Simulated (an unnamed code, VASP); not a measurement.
# Two plane-wave programs on AlCoC6N6

```
Al Co C N
1.0
     0.00000    5.12533    5.12533
     5.12533    0.00000    5.12533
     5.12533    5.12533    0.00000
Al Co C N
1 1 6 6
Cartesian
  0.0000 0.0000 0.0000
  5.1253 5.1253 5.1253
  2.0896 5.1253 5.1253
  5.1253 2.0896 5.1253
  5.1253 5.1253 2.0896
  8.1611 5.1253 5.1253
  5.1253 8.1611 5.1253
  5.1253 5.1253 8.1611
  3.2516 5.1253 5.1253
  5.1253 3.2516 5.1253
  5.1253 5.1253 3.2516
  6.9991 5.1253 5.1253
  5.1253 6.9991 5.1253
  5.1253 5.1253 6.9991
```

Alike in both runs: functional PBE; k mesh 4 × 4 × 4; occupations gaussian, width 0.02 eV; no spin polarisation.

The unnamed code relaxed the structure, and its values are those at the end. VASP's run is a single point on that final structure, the one shown.

```csv
,VASP,unnamed code
version,VASP 6.6.1,unnamed code
potentials or method,"VASP PAW PBE potentials, release 64 (Al, Co, C, N)","scalar-relativistic, plane waves, PAW"
plane-wave cutoff (eV),520,420
valence electrons in the cell,66,74
```

```tsv
	VASP	unnamed code	unnamed code less VASP
gap on the k mesh at the Fermi level (eV)	2.69	2.71	+0.024
least direct gap on the mesh (eV)	2.69	2.71	+0.024
pressure (GPa)	0.4	0.0	-0.37
rms of the force components (eV/Å)	0.230	0.000	-0.2301
```

One of these differences is far larger than is usual between the two programs; its cause wasn't traced. VASP's potentials hold 66 valence electrons a cell and the unnamed code's 74, so a difference there can come from the potentials and not from the codes.

Noted on VASP's run: the standard files for N, O and F lose accuracy on very short bonds.

Time and hardware:

- unnamed code: 15 s of wall time on 1 thread of an Intel Xeon 6975P-C (Granite Rapids), started by `dft run input.yaml --threads 1 --pin off --max-ram 2560MiB --backend cpu --events-out ev --progress --plain --runs-dir out`.

Each run was timed once on a shared host, so it is rough. The unnamed code's time covers its whole relaxation, of 4 steps. The unnamed code was a development build. These times show the scale of the cost.
